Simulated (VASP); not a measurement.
Wanted: the native input for a VASP 6.6.1 run.

- Task: single point
- Functional: r2SCAN
- Potentials or basis: VASP PAW PBE potentials, release 64 (Ca_sv)
- Cutoff: 520 eV
- k mesh: 16 × 16 × 16
- Occupations: gaussian, width 0.15 eV
- Spin: no spin polarisation
- Dipole correction: no
- Further INCAR settings: ALGO = Normal; EDIFF = 1e-06; NBANDS = 11

Ca:

```
Ca
1.0
    -2.20640    2.20640    2.30720
     2.20640   -2.20640    2.30720
     2.20640    2.20640   -2.30720
Ca
1
Cartesian
  0.0000 0.0000 0.0000
```

This cell differs from its parent crystal: strain -0.015 along x and y, +0.030 along z.

These files were run (other wordings do the same):

POSCAR

```
Ca
1.0
   -2.2064000000      2.2064000000      2.3072000000
    2.2064000000     -2.2064000000      2.3072000000
    2.2064000000      2.2064000000     -2.3072000000
Ca
1
Direct
    0.0000000000      0.0000000000      0.0000000000
```

INCAR.step1

```
PREC = Accurate ; ENCUT = 520
ISMEAR = 0 ; SIGMA = 0.15
LREAL = False ; LASPH = True
NELM = 80 ; NBANDS = 11
GGA = PE ; ALGO = Normal
EDIFF = 1E-4 ; LWAVE = True
LCHARG = False
```

INCAR.step2

```
PREC = Accurate ; ENCUT = 520
EDIFF = 1E-6 ; ISMEAR = 0
SIGMA = 0.15 ; LREAL = False
LASPH = True ; NELM = 80
ALGO = Normal ; ISIF = 2
LWAVE = False ; LCHARG = False
METAGGA = R2SCAN ; LMIXTAU = True
NBANDS = 11 ; ISTART = 1
```

KPOINTS

```
Automatic mesh
0
Gamma
  16 16 16
```

Potentials or basis: VASP PAW PBE potentials, release 64 (Ca_sv).

The run is started by

```sh
$ cat potpaw_PBE.64/Ca_sv/POTCAR > POTCAR
$ cp INCAR.step1 INCAR
$ mpirun -np 1 vasp_std > vasp.out
$ cp INCAR.step2 INCAR
$ mpirun -np 1 vasp_std > vasp.out
```

It gave:

```yaml
Pressure: -0.6 GPa
Band_gap_on_the_k_mesh: zero (bands 5 and 6 overlap by 0.59 eV)
```

Caveat: the cell differs from its parent crystal (strain -0.015 along x and y, +0.030 along z); the PAW data sets were made with another functional, which shifts forces and pressure a little.

Wall time 7.8 min on 1 thread of AMD EPYC 7R43 64-Core Processor (Zen 3) (shared host), peak memory 0.27 GiB.
